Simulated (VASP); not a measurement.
Here is a VASP 6.6.1 calculation.

The input INCAR:

```
SYSTEM = Ir
PREC     = Accurate       ! precision mode
ENCUT    = 520            ! plane-wave cutoff, eV
EDIFF    = 1E-6           ! SCF threshold, eV
ISMEAR   = 0              ! smearing method
SIGMA    = 0.1            ! smearing width, eV
LREAL    = .FALSE.        ! projectors in reciprocal space
LASPH    = .TRUE.         ! aspherical terms in the spheres
NELM     = 100            ! most SCF steps
ALGO     = Normal         ! electronic algorithm
ISIF     = 2              ! what is computed and relaxed
LWAVE    = .FALSE.        ! write WAVECAR
LCHARG   = .FALSE.        ! write CHGCAR
LDIPOL   = .TRUE.       
IDIPOL   = 3            
DIPOL    = 0.5 0.5 0.500
GGA      = PS             ! functional
IBRION   = 2              ! ionic algorithm
NSW      = 80             ! ionic steps
EDIFFG   = -0.02          ! ionic threshold
```

KPOINTS

```
regular mesh
0
G
  15 15 1
  0 0 0
```

POSCAR

```
Ir
1.0
    2.7083818992      0.0000000000      0.0000000000
   -1.3541909496      2.3455275278      0.0000000000
    0.0000000000      0.0000000000     23.8455382420
Ir
5
Direct
    0.6666666667      0.3333333333      0.3145242487
    0.3333333333      0.6666666667      0.4072621243
    0.0000000000      0.0000000000      0.5000000000
    0.6666666667      0.3333333333      0.5927378757
    0.3333333333      0.6666666667      0.6854757513
```

Potentials or basis: VASP PAW PBE potentials, release 64 (Ir).

Command:

```console
$ cat potpaw_PBE.64/Ir/POTCAR > POTCAR
$ mpirun -np 1 vasp_std > vasp.out
```

(1) Predict the energy gained by relaxing.

## Answers

(1) 4.5 meV/atom.

Caveat: the highest band is partly filled, so the run has too few bands.

Timing: the PBEsol relaxation behind this (5 atoms in its input) took 12 min of wall time on one MPI rank of Intel Xeon (Emerald Rapids). The host was shared with other jobs.
